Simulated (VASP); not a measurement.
# Ti7SiO15 (a cell with a defect) (vacancy hop of O beside Si) in VASP: further runs

Ti7SiO15 (a cell with a defect) (vacancy hop of O beside Si) is run at these levels: PBE; tasks: single point.

All numbers are computed with VASP 6.6.1; they aren't measurements. Logs are shortened: lines on timing, memory, paths and dates and some standing lists are left out, and cuts for length are marked.

### Step 1. The cell of the first run

The cell holds a defect, 23 atoms: a = 6.567 Å, b = 6.567 Å, c = 5.927 Å, α = 90.00°, β = 90.00°, γ = 90.00°.

### Step 2. Single point, PBE

File INCAR:

```
SYSTEM = Ti7SiO15
PREC     = Accurate       ! precision mode
ENCUT    = 520            ! plane-wave cutoff, eV
EDIFF    = 1E-6           ! SCF threshold, eV
ISMEAR   = -1             ! smearing method
SIGMA    = 0.01           ! smearing width, eV
LREAL    = .False.        ! projectors in reciprocal space
LASPH    = .True.         ! aspherical terms in the spheres
NELM     = 120            ! most SCF steps
ALGO     = Normal         ! electronic algorithm
ISIF     = 2              ! what is computed and relaxed
LWAVE    = .False.        ! write WAVECAR
LCHARG   = .False.        ! write CHGCAR
GGA      = PE             ! functional
NBANDS   = 106            ! bands
GGA_COMPAT= .False.
```

File KPOINTS:

```
Automatic mesh
0
Gamma
  1 1 1
  0 0 0
```

File POSCAR:

```
Ti7SiO15
1.0
    4.6435389800      4.6435389800      0.0000000000
   -4.6435389800      4.6435389800      0.0000000000
    0.0000000000      0.0000000000      5.9273749100
Ti Si O
7 1 15
Direct
   -0.0003042557      0.5096154378      0.0447753305
    0.5020867017     -0.0089690081      0.0180365285
    0.0000524180      0.0050882297      0.2888391229
    0.0113063698      0.5085473471      0.5420068201
    0.4953952009     -0.0411524155      0.5222900666
   -0.0021312106      0.0124832502      0.7889755318
    0.5088545642      0.4468030479      0.7461449684
    0.5108148983      0.4971162166      0.2528752951
    0.2011647119      0.5100133221      0.2493107784
    0.7036607256     -0.0065965499      0.2242605495
   -0.0008491679      0.2138648701     -0.0111271590
   -0.0034790271      0.8042913528     -0.0201182903
    0.4991611089      0.3167472812      0.0252371921
    0.2962311883     -0.0085934841      0.2238755336
    0.7865818685      0.5098632750      0.2412080276
    0.2104872835      0.5122593858      0.7493422283
    0.6953473291      0.0061159304      0.7328596522
    0.0021058232      0.2116010351      0.4868799856
    0.5019882269      0.6890083412      0.4605574145
   -0.0004141806      0.8033739268      0.4892903290
    0.4991010239      0.3122176039      0.4690463620
    0.2992262338      0.0020367391      0.7336634327
    0.7924218809      0.5060034691      0.7367527392
```

Potentials or basis: VASP PAW PBE potentials, release 64 (Ti_sv, Si, O).

The run is started by

```console
$ cat potpaw_PBE.64/Ti_sv/POTCAR potpaw_PBE.64/Si/POTCAR potpaw_PBE.64/O/POTCAR > POTCAR
$ mpirun -np 1 vasp_gam > vasp.out
```

OUTCAR:

```text
SYSTEM = Ti7SiO15
   PREC = Accurate
   ENCUT = 520
   EDIFF = 1E-6
   ISMEAR = -1
   LREAL = .False.
   LASPH = .True.
   NELM = 120
   ISIF = 2
   GGA = PE

 ion  position               nearest neighbor table
   1  1.000  0.510  0.045-   9 1.79  15 1.82  11 1.97  12 1.97  16 2.23  23 2.28
   2  0.502  0.991  0.018-  10 1.80  14 1.82  17 2.12  13 2.14  22 2.15
   3  0.000  0.005  0.289-  20 1.78  18 1.79  14 1.98  10 1.99  11 2.25  12 2.26
   4  0.011  0.509  0.542-  16 1.79  23 1.84  20 1.96  18 1.98   9 2.14  15 2.31
   5  0.495  0.959  0.522-  19 1.81  22 1.82  17 1.84  14 2.21  10 2.25  21 2.34
   6  0.998  0.012  0.789-  12 1.77  11 1.78  22 2.01  17 2.01  18 2.22  20 2.25
   7  0.509  0.447  0.746-  13 1.86  21 1.87  23 1.90  16 2.01  19 2.32   8 2.94   8 3.02
   8  0.511  0.497  0.253-  19 1.76  21 1.77  13 1.80  15 1.81   9 2.04   7 2.94   7 3.02
   9  0.201  0.510  0.249-   1 1.79   8 2.04   4 2.14
  10  0.704  0.993  0.224-   2 1.80   3 1.99   5 2.25
  11  0.999  0.214  0.989-   6 1.78   1 1.97   3 2.25
  12  0.997  0.804  0.980-   6 1.77   1 1.97   3 2.26
  13  0.499  0.317  0.025-   8 1.80   7 1.86   2 2.14
  14  0.296  0.991  0.224-   2 1.82   3 1.98   5 2.21
  15  0.787  0.510  0.241-   8 1.81   1 1.82   4 2.31
  16  0.210  0.512  0.749-   4 1.79   7 2.01   1 2.23
  17  0.695  0.006  0.733-   5 1.84   6 2.01   2 2.12
  18  0.002  0.212  0.487-   3 1.79   4 1.98   6 2.22
  19  0.502  0.689  0.461-   8 1.76   5 1.81   7 2.32
  20  1.000  0.803  0.489-   3 1.78   4 1.96   6 2.25
  21  0.499  0.312  0.469-   8 1.77   7 1.87   5 2.34
  22  0.299  0.002  0.734-   5 1.82   6 2.01   2 2.15
  23  0.792  0.506  0.737-   4 1.84   7 1.90   1 2.28

  LATTYP: Found a simple tetragonal cell.
 ALAT       =     6.5669558029
 C/A-ratio  =     0.9026061828

  Lattice vectors:

 A1 = (   4.6435389800,   4.6435389800,   0.0000000000)
 A2 = (  -4.6435389800,   4.6435389800,   0.0000000000)
 A3 = (   0.0000000000,   0.0000000000,   5.9273749100)

Analysis of symmetry for initial positions (statically):
=====================================================================
 Subroutine PRICEL returns:
 Original cell was already a primitive cell.

 Routine SETGRP: Setting up the symmetry group for a
 simple tetragonal supercell.

 Subroutine GETGRP returns: Found  1 space group operations
 (whereof  1 operations were pure point group operations)
 out of a pool of 16 trial point group operations.

The static configuration has the point symmetry C_1 .

Analysis of symmetry for dynamics (positions and initial velocities):
=====================================================================
 Subroutine PRICEL returns:
 Original cell was already a primitive cell.

 Routine SETGRP: Setting up the symmetry group for a
 simple tetragonal supercell.

 Subroutine GETGRP returns: Found  1 space group operations
 (whereof  1 operations were pure point group operations)
 out of a pool of 16 trial point group operations.

The dynamic configuration has the point symmetry C_1 .

 Subroutine INISYM returns: Found  1 space group operations
 (whereof  1 operations are pure point group operations),
 and found     1 'primitive' translations

----------------------------------------------------------------------------------------

                                     Primitive cell

  volume of cell :     255.6175

  direct lattice vectors                    reciprocal lattice vectors
     4.643538980  4.643538980  0.000000000     0.107676495  0.107676495  0.000000000
    -4.643538980  4.643538980  0.000000000    -0.107676495  0.107676495  0.000000000
     0.000000000  0.000000000  5.927374910     0.000000000  0.000000000  0.168708748

  length of vectors
     6.566955803  6.566955803  5.927374910     0.152277559  0.152277559  0.168708748

  position of ions in fractional coordinates (direct lattice)
     0.999695744  0.509615438  0.044775331
     0.502086702  0.991030992  0.018036528
     0.000052418  0.005088230  0.288839123
     0.011306370  0.508547347  0.542006820
     0.495395201  0.958847584  0.522290067
     0.997868789  0.012483250  0.788975532
[... 15 lines left out ...]
     0.299226234  0.002036739  0.733663433
     0.792421881  0.506003469  0.736752739

  ion indices of the primitive-cell ions
   primitive index   ion index
                 1           1
                 2           2
                 3           3
                 4           4
                 5           5
                 6           6
[... 15 lines left out ...]
                22          22
                23          23

----------------------------------------------------------------------------------------

 KPOINTS: Automatic mesh

Automatic generation of k-mesh.
 Grid dimensions read from file:
 generate k-points for:    1    1    1

 Generating k-lattice:

  Cartesian coordinates                     Fractional coordinates (reciprocal lattice)
     0.107676495  0.107676495  0.000000000     1.000000000  0.000000000  0.000000000
    -0.107676495  0.107676495  0.000000000     0.000000000  1.000000000  0.000000000
     0.000000000  0.000000000  0.168708748     0.000000000  0.000000000  1.000000000

  Length of vectors
     0.152277559  0.152277559  0.168708748

  Shift w.r.t. Gamma in fractional coordinates (k-lattice)
     0.000000000  0.000000000  0.000000000

 Subroutine IBZKPT returns following result:
 ===========================================

 Found      1 irreducible k-points:

 Following reciprocal coordinates:
            Coordinates               Weight
  0.000000  0.000000  0.000000      1.000000
   k-points           NKPTS =      1   k-points in BZ     NKDIM =      1   number of bands    NBANDS=    106
   number of dos      NEDOS =    301   number of ions     NIONS =     23
   total plane-waves  NPLWV = 120000
   dimension x,y,z NGX =    50 NGY =   50 NGZ =   48
   dimension x,y,z NGXF=   100 NGYF=  100 NGZF=   96
   ions per type =               7   1  15
   NGX,Y,Z   is equivalent  to a cutoff of  12.66, 12.66, 13.46 a.u.
   NGXF,Y,Z  is equivalent  to a cutoff of  25.32, 25.32, 26.93 a.u.
 SYSTEM =  Ti7SiO15
   PREC   = accura    normal or accurate (medium, high low for compatibility)
   ISTART =      0    job   : 0-new  1-cont  2-samecut
   ICHARG =      2    charge: 1-file 2-atom 10-const
   ISPIN  =      1    spin polarized calculation?
   LNONCOLLINEAR =      F non collinear calculations
   LSORBIT =      F    spin-orbit coupling
   LASPH  =      T    aspherical Exc in radial PAW
   ENCUT  =  520.0 eV  38.22 Ry    6.18 a.u.  12.21 12.21 11.02*2*pi/ulx,y,z
   NELM   =    120;   NELMIN=  2; NELMDL= -5     # of ELM steps
   EDIFF  = 0.1E-05   stopping-criterion for ELM
   LREAL  =      F    real-space projection
   EDIFFG = 0.1E-04   stopping-criterion for IOM
   NSW    =      0    number of steps for IOM
   IBRION =     -1    ionic relax: 0-MD 1-quasi-New 2-CG
   NFREE  =      0    steps in history (QN), initial steepest desc. (CG)
   ISIF   =      2    stress and relaxation
   ISYM   =      2    0-nonsym 1-usesym 2-fastsym
   POTIM  = 0.5000    time-step for ionic-motion
   TEBEG  =    0.0;   TEEND  =   0.0 temperature during run
   PSTRESS=    0.0 pullay stress
   NELECT =     178.0000    total number of electrons
   NUPDOWN=      -1.0000    fix difference up-down
   EMIN   =  10.00;   EMAX   =-10.00  energy-range for DOS
   EFERMI =   0.00;   METHOD = LEGACY
   ISMEAR =    -1;   SIGMA  =   0.01  broadening in eV -4-tet -1-fermi 0-gaus
   EFERMI_NEDOS =   21; number of points for ismear=-14 and -15
   IALGO  =     38    algorithm
   IMIX   =      4    mixing-type and parameters
     AMIX     =   0.40;   BMIX     =  1.00
     AMIX_MAG =   1.60;   BMIX_MAG =  1.00
  volume/ion in A,a.u.               =      11.11        75.00
  Fermi-wavevector in a.u.,A,eV,Ry     =   1.451058  2.742101 28.647992  2.105568
  Thomas-Fermi vector in A             =   2.568598
   LORBIT       =      0    0 simple, 1 ext, 2 COOP (PROOUT), +10 PAW based schemes
   GGA     = PE    functional components
   LHFCALC =     F    Hartree Fock is set to
   AEXX    =    0.0000 exact exchange contribution
   IVDW    =     0    specifies the selected vdW correction
   LEPSILON=     F    determine dielectric tensor
   LRPA    =     F    only Hartree local field effects (RPA)
 non-spin polarized calculation
  energy-cutoff  :      520.00
  volume of cell :      255.62
 maximum number of plane-waves:      3432
 NGX is ok and might be reduce to    50
   NGX = 25   NGY = 25   NGZ = 23

 number of electron     177.9999985 magnetization

 Free energy of the ion-electron system (eV)
  ---------------------------------------------------
  ext. energy  EPLUGINS =         0.00000000
  ---------------------------------------------------
  free energy    TOTEN  =      -199.54283725 eV

  energy without entropy =     -199.54283725  energy(sigma->0) =     -199.54283725

 E-fermi :   6.2994     XC(G=0): -11.0056

 val. band max:        5.9151887879   @ k =   0.0000   0.0000   0.0000
 cond. band min:       6.7576189607   @ k =   0.0000   0.0000   0.0000
 fundamental gap:      0.8424301727
 Fermi energy:         6.2993630065

 k-point     1 :       0.0000    0.0000    0.0000
  band No.  band energies     occupation
      1     -52.4198      2.00000
      2     -52.3452      2.00000
      3     -52.2834      2.00000
      4     -52.2115      2.00000
      5     -52.2050      2.00000
      6     -52.1612      2.00000
[... 93 lines left out ...]
    100       7.7499      0.00000
    101       7.8136      0.00000
 [bands above 101 left out]

------------------------ aborting loop because EDIFF is reached ----------------------------------------

  FORCE on cell =-STRESS in cart. coord.  units (eV):
  Direction    XX          YY          ZZ          XY          YZ          ZX
  --------------------------------------------------------------------------------------
  -------------------------------------------------------------------------------------
  Total        1.2002297      0.9857807      3.9454407     -2.0502342      1.5758329     -0.2198260
  in kB        7.5228838      6.1787457     24.7295101    -12.8506022      9.8771160     -1.3778408
  external PRESSURE =      12.8103799 kB  Pullay stress =       0.0000000 kB

 VOLUME and BASIS-vectors are now :
 -----------------------------------------------------------------------------
  energy-cutoff  :      520.00
  volume of cell :      255.62
      direct lattice vectors                 reciprocal lattice vectors
     4.643538980  4.643538980  0.000000000     0.107676495  0.107676495  0.000000000
    -4.643538980  4.643538980  0.000000000    -0.107676495  0.107676495  0.000000000
     0.000000000  0.000000000  5.927374910     0.000000000  0.000000000  0.168708748

 POSITION                                       TOTAL-FORCE (eV/Angst)
 -----------------------------------------------------------------------------------
      2.27571      7.00855      0.26540        -0.021605     -0.024216     -0.099462
     -2.27043      6.93335      0.10691        -0.009885     -0.021541     -0.113948
     -0.02338      0.02387      1.71206        -0.000964      0.008332     -0.118038
     -2.30896      2.41396      3.21268        -0.025466     -0.026353     -0.105972
     -2.15206      6.75283      3.09581        -0.046260      0.043030     -0.085370
      4.57568      4.69161      4.67655         0.002282      0.001089     -0.137999
[... 15 lines left out ...]
      1.38001      1.39893      4.34870        -0.043512     -0.031177      0.047236
      1.33000      6.02929      4.36701        -0.008610      0.004834      0.042677
 -----------------------------------------------------------------------------------
    total drift:                               -0.000852     -0.000186     -0.000407

  FREE ENERGIE OF THE ION-ELECTRON SYSTEM (eV)
  ---------------------------------------------------
  free  energy   TOTEN  =      -199.5428372536 eV

  energy  without entropy=     -199.5428372536  energy(sigma->0) =     -199.54283725
```

Wall time 34 s (1 thread of AMD EPYC 9R45 (Zen 5), shared host); peak memory 0.29 GiB.

Results:

* Free energy: -199.5428 eV
* Pressure: 1.3 GPa
* Largest force: 0.138 eV/Å
* Band gap on the k mesh: 0.84 eV

Forces on the atoms (eV/Å):
```
Ti  -0.022 -0.024 -0.099
Ti  -0.010 -0.022 -0.114
Ti  -0.001  0.008 -0.118
Ti  -0.025 -0.026 -0.106
Ti  -0.046  0.043 -0.085
Ti   0.002  0.001 -0.138
Ti  -0.052  0.032  0.003
Si  -0.027  0.004 -0.005
O    0.060  0.062  0.060
O    0.043  0.043  0.063
O   -0.043  0.043  0.075
O    0.041 -0.043  0.067
O    0.033 -0.037  0.051
O   -0.032 -0.033  0.045
O   -0.023 -0.021  0.044
O    0.035  0.047  0.076
O    0.031  0.045  0.039
O   -0.034  0.034  0.051
O    0.044 -0.045 -0.005
O    0.031 -0.032  0.059
O    0.047 -0.053 -0.053
O   -0.044 -0.031  0.047
O   -0.009  0.005  0.043
```

Levels at points of the mesh, in eV from the valence-band top:
```tsv
k point	band 86	band 87	band 88	band 89	band 90	band 91	band 92	band 93
(0.00, 0.00, 0.00)	-2.42	-2.31	-1.86	0.00	0.84	1.06	1.11	1.20
```

Caveat: the k points lie up to 1.06 Å⁻¹ apart.

### Step 3. Single point, PBE

File INCAR:

```
SYSTEM = Ti7SiO15
ALGO = Normal
EDIFF = 1E-6
ENCUT = 520
GGA = PE
GGA_COMPAT = .False.
ISIF = 2
ISMEAR = -1
LASPH = .True.
LCHARG = .False.
LREAL = .False.
LWAVE = .False.
NBANDS = 106
NELM = 120
PREC = Accurate
SIGMA = 0.01
```

File KPOINTS:

```
k-points
0
Gamma
  1 1 1
  0 0 0
```

File POSCAR:

```
Ti7SiO15
1.0
    4.6435389800      4.6435389800      0.0000000000
   -4.6435389800      4.6435389800      0.0000000000
    0.0000000000      0.0000000000      5.9273749100
Ti Si O
7 1 15
Direct
   -0.0010147497      0.4898777516      0.0370523556
    0.5016824294      0.0080605167      0.0102891870
   -0.0003661081     -0.0057287540      0.2811772943
    0.0113063570      0.4908334224      0.5342585070
    0.4947485786      0.0407722630      0.5146801253
   -0.0026545603     -0.0129703971      0.7812983139
    0.5087513413      0.5525227405      0.7382595262
    0.5105693462      0.5023605844      0.2452621946
    0.2002656587      0.4894172511      0.2417616683
    0.7033289652      0.0057929138      0.2166010347
   -0.0042083526      0.1951784488     -0.0277141667
   -0.0012106062      0.7855505834     -0.0188175219
    0.4986191771      0.6826201723      0.0174741289
    0.2957859292      0.0080158073      0.2162843232
    0.7859475695      0.4896880014      0.2334771183
    0.2100563339      0.4868354509      0.7419909764
    0.6947534669     -0.0071527025      0.7251765891
   -0.0009901011      0.1960374213      0.4816403343
    0.4982556675      0.6872483555      0.4611818412
    0.0019059835      0.7878040136      0.4791607160
    0.5020542846      0.3105500660      0.4529960704
    0.2986493382     -0.0024434693      0.7260139056
    0.7920515631      0.4937521870      0.7288613482
```

Potentials or basis: VASP PAW PBE potentials, release 64 (Ti_sv, Si, O).

The run is started by

```console
$ cat potpaw_PBE.64/Ti_sv/POTCAR potpaw_PBE.64/Si/POTCAR potpaw_PBE.64/O/POTCAR > POTCAR
$ mpirun -np 1 vasp_gam > vasp.out
```

It took 33 s on 1 thread of AMD EPYC 9R45 (Zen 5), shared host; peak memory 0.28 GiB.

It converged, with:

* Free energy: -199.5428 eV
* Pressure: 1.3 GPa
* Largest force: 0.128 eV/Å
* Band gap on the k mesh: 0.84 eV

Forces on the atoms (eV/Å):
```
Ti  -0.014 -0.014 -0.105
Ti  -0.008 -0.005 -0.093
Ti   0.003 -0.002 -0.117
Ti  -0.019 -0.019 -0.100
Ti   0.062 -0.057 -0.091
Ti   0.002 -0.004 -0.128
Ti   0.015 -0.049  0.008
Si  -0.002 -0.018 -0.019
O    0.073  0.060  0.064
O    0.024  0.029  0.051
O   -0.037  0.035  0.059
O    0.034 -0.036  0.066
O   -0.037  0.028  0.049
O   -0.031 -0.020  0.040
O   -0.025 -0.025  0.044
O    0.047  0.038  0.068
O    0.037  0.035  0.037
O   -0.031  0.030  0.062
O   -0.042  0.047 -0.039
O    0.033 -0.036  0.058
O   -0.056  0.032 -0.006
O   -0.033 -0.039  0.049
O    0.006 -0.011  0.043
```

Stress tensor (GPa, compression positive):
```
 0.64 -1.28  0.98
-1.28  0.81 -0.15
 0.98 -0.15  2.46
```

Levels at points of the mesh, in eV from the valence-band top:
```csv
k point,band 85,band 86,band 87,band 88,band 89,band 90,band 91,band 92,band 93,band 94
"(0.00, 0.00, 0.00)",-2.60,-2.42,-2.31,-1.86,0.00,0.84,1.06,1.11,1.20,1.30
```

Caveat: the k points lie up to 1.06 Å⁻¹ apart.

(Part 1 of 2 ends here.)
